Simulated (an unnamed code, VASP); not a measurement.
**Two plane-wave programs on Si**

```
CELL_PARAMETERS angstrom
-3.83191 0.00000 0.00000
0.00000 0.00000 -6.34182
0.00000 -6.63706 0.00000
ATOMIC_POSITIONS crystal
Si 0.49348 0.93691 0.16667
Si 0.00652 0.93691 0.66667
Si 0.99348 0.43691 0.33333
Si 0.50652 0.43691 0.83333
Si 0.50652 0.56309 0.16667
Si 0.99348 0.56309 0.66667
Si 0.00652 0.06309 0.33333
Si 0.49348 0.06309 0.83333
```

Change from the starting cell: mode 18 (488.1 1/cm) frozen in, largest displacement +0.025 Å.

Alike in both runs: task single point; functional r2SCAN; k mesh 8 × 4 × 4; occupations gaussian, width 0.05 eV; no spin polarisation.

|  | VASP | unnamed code |
| --- | --- | --- |
| version | VASP 6.6.1 | unnamed code |
| potentials or method | VASP PAW PBE potentials, release 64 (Si) | scalar-relativistic, plane waves, PAW |
| plane-wave cutoff (eV) | 520 | 500 |
| valence electrons in the cell | 32 | 32 |

The unnamed code gave:

```
gap on the k mesh at the Fermi level (eV)                     : 0.59
least direct gap on the mesh (eV)                             : 0.59
pressure (GPa)                                                : 0.1
traceless stress, the component that is largest in VASP (GPa) : -0.12
rms of the force components (eV/Å)                            : 0.356
```

Estimate VASP's values.

gap on the k mesh at the Fermi level (eV): 0.60; least direct gap on the mesh (eV): 0.60; pressure (GPa): -0.1; traceless stress, the component that is largest in VASP (GPa): -0.13; rms of the force components (eV/Å): 0.355.

VASP's potentials were made for PBE, not for r2SCAN. Atom by atom the forces differ by 0.001 eV/Å (rms over components).

Run times:

|  | VASP | unnamed code |
| --- | --- | --- |
| wall time | not given | 8.3 s |
| run on | 1 core | 2 threads |
| processor | AMD EPYC 7R43 (Zen 3) | Intel Xeon 6975P-C (Granite Rapids) |
| launch command | `mpirun -np 1 vasp_std > vasp.out` | `dft run input.yaml --threads 2 --pin off --max-ram 5120MiB --backend cpu --events-out ev --progress --plain --runs-dir out` |

Each time is that of a single run on a host shared with other jobs, which can slow it. A run may also have computed things that aren't shown. The unnamed code was a development build.
